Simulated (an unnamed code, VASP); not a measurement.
**SnO in VASP and in the unnamed code**

```
CELL_PARAMETERS angstrom
0.00000 2.27846 2.27846
2.27846 0.00000 2.27846
2.27846 2.27846 0.00000
ATOMIC_POSITIONS crystal
Sn 0.00000 0.00000 0.00000
O 0.25000 0.25000 0.25000
```

Alike in both runs: task relaxation of cell and atoms; functional PBE; k mesh 12 × 12 × 12; occupations fermi-dirac, width 0.08 eV; no spin polarisation.

```csv
,VASP,unnamed code
version,VASP 6.6.1,unnamed code
potentials or method,"VASP PAW PBE potentials, release 64 (Sn_d, O_h)","PAW with the unnamed code's default frozen-core files, scalar-relativistic"
plane-wave cutoff (eV),910,420
valence electrons in the cell,20,20
```

VASP gave:

```
relaxed volume (Å³/atom)                                     : 18.61
relaxed cell length with the largest relative difference (Å) : 3.748
```

Question: What did the unnamed code give for the same quantities?

Answer: Relaxed volume (Å³/atom): 20.52; relaxed cell length with the largest relative difference (Å): 3.872.

One of these differences is far larger than is usual between the two programs; its cause wasn't traced.

Noted on VASP's run: the cutoff is short for stress, so the pressure is rough; the volume moved by over 15 %.

Run times:

|  | VASP | unnamed code |
| --- | --- | --- |
| wall time | not given | 35 s |
| run on | 1 core | 1 thread |
| processor | Intel Xeon 6975P-C (Granite Rapids) | Arm Neoverse V1 |
| launch command | `mpirun -np 1 vasp_std > vasp.out` | `dft run input.yaml --threads 1 --pin off --max-ram 2048MiB --backend cpu --events-out ev --progress --plain --runs-dir out` |

Each time is that of a single run on a host shared with other jobs, which can slow it. The unnamed code's time covers its whole relaxation, of 11 steps. The unnamed code was a development build. These times show the scale of the cost.
